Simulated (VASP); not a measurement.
# H8C21: single point with LDA

System: H8C21, a slab with vacuum.

```
H C
1.0
     5.04874    0.00000    0.00000
     0.00000    5.04874    0.00000
     0.00000    0.00000   15.16470
H C
8 21
Direct
  0.42779 0.00000 0.06594
  0.07222 0.00000 0.06594
  0.92780 0.00000 0.06594
  0.57222 0.00000 0.06594
  0.42779 0.50001 0.06594
  0.07222 0.50001 0.06594
  0.92780 0.50001 0.06594
  0.57222 0.50001 0.06594
  0.25000 0.00000 0.10780
  0.75001 0.00000 0.10780
  0.25000 0.50001 0.10780
  0.75001 0.50001 0.10780
  0.25000 0.25000 0.16665
  0.75001 0.25000 0.16665
  0.25000 0.75001 0.16665
  0.75001 0.75001 0.16665
  0.98421 0.26949 0.22323
  0.50525 0.23174 0.22060
  0.00133 0.74660 0.22955
  0.48670 0.74110 0.22980
  0.98148 0.02963 0.28596
  0.47501 0.99267 0.28585
  0.98239 0.48727 0.29228
  0.48578 0.48319 0.29282
  0.24022 0.11108 0.33536
  0.74226 0.01614 0.33708
  0.22301 0.38895 0.32742
  0.72683 0.41597 0.34882
  0.66127 0.18975 0.41062
```

```json
{
  "Program": "VASP 6.6.1",
  "Task": "single point",
  "Functional": "LDA",
  "Potentials or basis": "VASP PAW LDA potentials, release 64 (H, C)",
  "Cutoff": "520 eV",
  "k mesh": "2 × 2 × 1",
  "Occupations": "fermi-dirac, width 0.02 eV",
  "Spin": "collinear spin",
  "Starting moments": "[0.0, 0.0, 0.0, 0.0, 0.0, 0.0, 0.0, 0.0, 0.0, 0.0, 0.0, 0.0, 0.0, 0.0, 0.0, 0.0, 0.0, 0.0, 0.0, 0.0, 0.0, 0.0, 0.0, 0.0, 0.0, 0.07, 0.0, 0.07, -0.09] μB"
}
```

```json
{
  "Largest force": "9.025 eV/Å",
  "Band gap on the k mesh": "0.13 eV",
  "Net moment": "0.00 μB per cell",
  "Site moments": "H +0.00, -0.00 (each value once); C +0.00, -0.00, -0.01, +0.06, +0.01, -0.06 (each value once) μB",
  "Valence electrons inside the program's atomic spheres": "H 0.83; C 2.68, 2.54, 2.64, 2.49, 2.60, 2.55, 2.44, 2.56, 2.53, 2.57, 2.52, 2.63, 2.41, 2.32 (each value once)"
}
```

Forces in eV/Å, atoms in the order of the input:
```
H   -8.950 -0.002  0.097
H    9.009 -0.092  0.032
H   -9.019 -0.122  0.004
H    9.021  0.028  0.087
H   -8.982  0.092 -0.012
H    9.025 -0.064  0.051
H   -8.976 -0.025  0.098
H    9.007  0.098 -0.029
C   -0.482 -0.005  1.871
C    0.420 -0.244  1.596
C    0.215 -0.039  1.428
C   -0.507  0.235  1.422
C   -0.551  0.511 -1.946
C   -0.869  0.336 -3.183
C   -0.736 -1.166  0.218
C   -0.399 -0.515  0.795
C    0.735 -3.120 -0.848
C   -0.966  1.644  1.224
C   -1.442  1.638  0.614
C    0.637 -0.223  0.393
C    2.206 -2.680 -0.712
C    2.767  0.853  0.068
C   -1.699  0.722 -1.505
C   -0.333 -0.456 -1.704
C   -1.669  0.566 -1.141
C   -2.362  2.389  1.487
C    3.832 -1.297  1.968
C    0.096 -0.125 -0.094
C    0.971  1.061 -2.280
```

Levels at points of the mesh, in eV from the valence-band top:
Spin up:
| k point | band 43 | band 44 | band 45 | band 46 | band 47 | band 48 | band 49 | band 50 |
| --- | --- | --- | --- | --- | --- | --- | --- | --- |
| (0.00, 0.00, 0.00) | -2.49 | -1.40 | -0.98 | -0.06 | 0.54 | 0.76 | 1.80 | 1.96 |
| (0.50, 0.00, 0.00) | -3.17 | -2.91 | -1.80 | -0.72 | 0.56 | 1.31 | 1.92 | 2.92 |
| (0.00, 0.50, 0.00) | -2.26 | -1.13 | -0.91 | 0.00 | 0.13 | 0.57 | 0.73 | 2.50 |
| (0.50, 0.50, 0.00) | -3.73 | -2.71 | -1.57 | -0.47 | 0.21 | 0.69 | 1.21 | 3.43 |
Spin down:
| k point | band 43 | band 44 | band 45 | band 46 | band 47 | band 48 | band 49 | band 50 |
| --- | --- | --- | --- | --- | --- | --- | --- | --- |
| (0.00, 0.00, 0.00) | -2.50 | -1.40 | -0.98 | -0.12 | 0.47 | 0.76 | 1.80 | 2.05 |
| (0.50, 0.00, 0.00) | -3.17 | -2.90 | -1.81 | -0.76 | 0.49 | 1.26 | 2.01 | 2.92 |
| (0.00, 0.50, 0.00) | -2.27 | -1.13 | -0.91 | -0.08 | 0.20 | 0.57 | 0.71 | 2.50 |
| (0.50, 0.50, 0.00) | -3.74 | -2.70 | -1.58 | -0.56 | 0.32 | 0.67 | 1.16 | 3.43 |

Wall time 10 min on 1 thread of Oxide Virtual Turin-like Processor, with other jobs on the host, peak memory 0.43 GiB.

Caveat: the k points lie up to 0.62 Å⁻¹ apart; there is no dipole correction, which matters where the two faces differ.
